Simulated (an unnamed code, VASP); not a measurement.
One calculation of HC20, two programs

INCAR

```
SYSTEM = HC20
ALGO = Normal ; DIPOL = 0.5 0.5 0.305
EDIFF = 1E-7 ; ENCUT = 520
GGA = PE ; IDIPOL = 3
ISIF = 2 ; ISMEAR = 0
IVDW = 12 ; LASPH = .True.
LCHARG = .False. ; LDIPOL = .True.
LREAL = Auto ; LWAVE = .False.
NBANDS = 56 ; NELM = 80
PREC = Accurate ; SIGMA = 0.1
```

Contents of KPOINTS:

```
k-points
0
Gamma
  6 4 1
  0 0 0
```

File POSCAR:

```
HC20
1.0
    4.9292027291      0.0000000000      0.0000000000
    0.0000000000      6.8054113579      0.0000000000
    0.0000000000      0.0000000000     22.2346643469
C H
20 1
Direct
    0.3122885183      0.2500141188      0.1798992752
    0.8122885183      0.2500141188      0.1798992752
    0.0622635010      0.2500141188      0.2119095571
    0.5622635010      0.2500141188      0.2119095571
    0.1871989222      0.7499858812      0.2279080302
    0.6871989222      0.7499858812      0.2279080302
    0.4371739048      0.7499858812      0.2599183120
    0.9371739048      0.7499858812      0.2599183120
    0.0621093260      0.2500141188      0.2759167852
    0.5621093260      0.2500141188      0.2759167852
    0.3120409925      0.2500133946      0.3071026518
    0.8120409925      0.2500133946      0.3071026518
    0.4371093881      0.7499905632      0.3309339292
    0.9371093881      0.7499905632      0.3309339292
    0.1866551682      0.7499900467      0.3565506911
    0.6866551682      0.7499900467      0.3565506911
    0.3119519864      0.2500147752      0.3740490919
    0.8119519864      0.2500147752      0.3740490919
    0.0621664184      0.2500173699      0.4018349100
    0.5621664184      0.2500173699      0.4018349100
    0.2288330851      0.7500173699      0.5502518120
```

Input for the unnamed code:

```yaml
crystal:
  lattice:
    - [4.9292027291, 0.0, 0.0]
    - [0.0, 6.8054113579, 0.0]
    - [0.0, 0.0, 22.2346643469]
  atoms:
    - { symbol: C, position: [0.3122885183, 0.2500141188, 0.1798992752] }
    - { symbol: C, position: [0.8122885183, 0.2500141188, 0.1798992752] }
    - { symbol: C, position: [0.062263501, 0.2500141188, 0.2119095571] }
    - { symbol: C, position: [0.562263501, 0.2500141188, 0.2119095571] }
    - { symbol: C, position: [0.1871989222, 0.7499858812, 0.2279080302] }
    - { symbol: C, position: [0.6871989222, 0.7499858812, 0.2279080302] }
    - { symbol: C, position: [0.4371739048, 0.7499858812, 0.259918312] }
    - { symbol: C, position: [0.9371739048, 0.7499858812, 0.259918312] }
    - { symbol: C, position: [0.062109326, 0.2500141188, 0.2759167852] }
    - { symbol: C, position: [0.562109326, 0.2500141188, 0.2759167852] }
    - { symbol: C, position: [0.3120409925, 0.2500133946, 0.3071026518] }
    - { symbol: C, position: [0.8120409925, 0.2500133946, 0.3071026518] }
    - { symbol: C, position: [0.4371093881, 0.7499905632, 0.3309339292] }
    - { symbol: C, position: [0.9371093881, 0.7499905632, 0.3309339292] }
    - { symbol: C, position: [0.1866551682, 0.7499900467, 0.3565506911] }
    - { symbol: C, position: [0.6866551682, 0.7499900467, 0.3565506911] }
    - { symbol: C, position: [0.3119519864, 0.2500147752, 0.3740490919] }
    - { symbol: C, position: [0.8119519864, 0.2500147752, 0.3740490919] }
    - { symbol: C, position: [0.0621664184, 0.2500173699, 0.40183491] }
    - { symbol: C, position: [0.5621664184, 0.2500173699, 0.40183491] }
    - { symbol: H, position: [0.2288330851, 0.7500173699, 0.550251812] }
basis:
  ecutwfc: 420
kpoints:
  mp_grid: { grid: [6, 4, 1] }
hamiltonian:
  xc: pbe
  pseudopotentials: { kind: paw, paw: { folder: soft_1 } }
  dispersion: d3bj
scf:
  occupations: { method: gaussian, width: 0.1 }
output:
  forces: true
  eigenvalues: true
efield:
  axis: 3
  dipole_correction: true
  ramp_width: 0.04
```

Alike in both runs: task single point; functional PBE; dispersion D3(BJ); k mesh 6 × 4 × 1; occupations gaussian, width 0.1 eV; no spin polarisation.

```csv
,VASP,unnamed code
version,VASP 6.6.1,unnamed code
potentials or method,"VASP PAW PBE potentials, release 64 (C, H)","scalar-relativistic, plane waves, PAW"
plane-wave cutoff (eV),520,420
valence electrons in the cell,81,81
```

|  | VASP | unnamed code | unnamed code less VASP |
| --- | --- | --- | --- |
| gap on the k mesh at the Fermi level (eV) | none | none | - |
| rms of the force components (eV/Å) | 1.093 | 1.101 | +0.0074 |

Atom by atom the forces differ by 0.012 eV/Å (rms over components). A gap of «none» marks a metal or a gap that the smearing closes. The unnamed code's warnings: vacuum below fermi.

Run times:

- unnamed code: 66 s of wall time on 4 threads of an Arm Neoverse N1, started by `dft run input.yaml --threads 4 --pin off --max-ram 12288MiB --backend cpu --events-out ev --progress --plain --runs-dir out`.

Each run was timed once on a shared host, so it is rough. A time includes anything else that the run computed. The unnamed code was a development build. These times show the scale of the cost.
